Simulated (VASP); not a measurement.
Here is a VASP 6.6.1 calculation.

Contents of INCAR:

```
ALGO = Normal
DIPOL = 0.5 0.5 0.506
EDIFF = 1E-6
ENCUT = 520
GGA = PE
GGA_COMPAT = F
IDIPOL = 3
ISIF = 2
ISMEAR = 0
IVDW = 12
LASPH = T
LCHARG = F
LDIPOL = T
LREAL = F
LWAVE = F
NBANDS = 18
NELM = 120
NELMDL = -8
PREC = Accurate
SIGMA = 0.1
```

The input KPOINTS:

```
k-points
0
Gamma
  6 6 1
```

Contents of POSCAR:

```
InH2N
1.0
    3.4782900000      0.0000000000      0.0000000000
   -1.7391450000      3.0122875017      0.0000000000
    0.0000000000      0.0000000000     32.0000000000
In N H
1 1 2
Direct
    0.3333333333      0.6666666667      0.5110937500
    0.6666666667      0.3333333333      0.4889062500
    0.3333333333      0.6666666667      0.5651562500
    0.6666666667      0.3333333333      0.4570312500
```

Potentials or basis: VASP PAW PBE potentials, release 64 (In_d, N, H).

The run is started by

```bash
$ cat potpaw_PBE.64/In_d/POTCAR potpaw_PBE.64/N/POTCAR potpaw_PBE.64/H/POTCAR > POTCAR
$ mpirun -np 1 vasp_std > vasp.out
```

Predict the band gap on the k mesh.

2.36 eV.

Predict the dispersion energy per atom.

-0.076 eV.

Forces on the atoms (eV/Å):
```
In   0.000  0.000  1.377
N    0.000  0.000 -1.022
H    0.000  0.000 -0.040
H    0.000  0.000 -0.315
```

Caveat: spin-orbit coupling is left out, which moves the levels of the heavy elements.

The PBE+D3(BJ) single point behind this (4 atoms in its input) took 80 s of wall time on one MPI rank of Intel Xeon 8481C. The host was shared, so the time is rough.
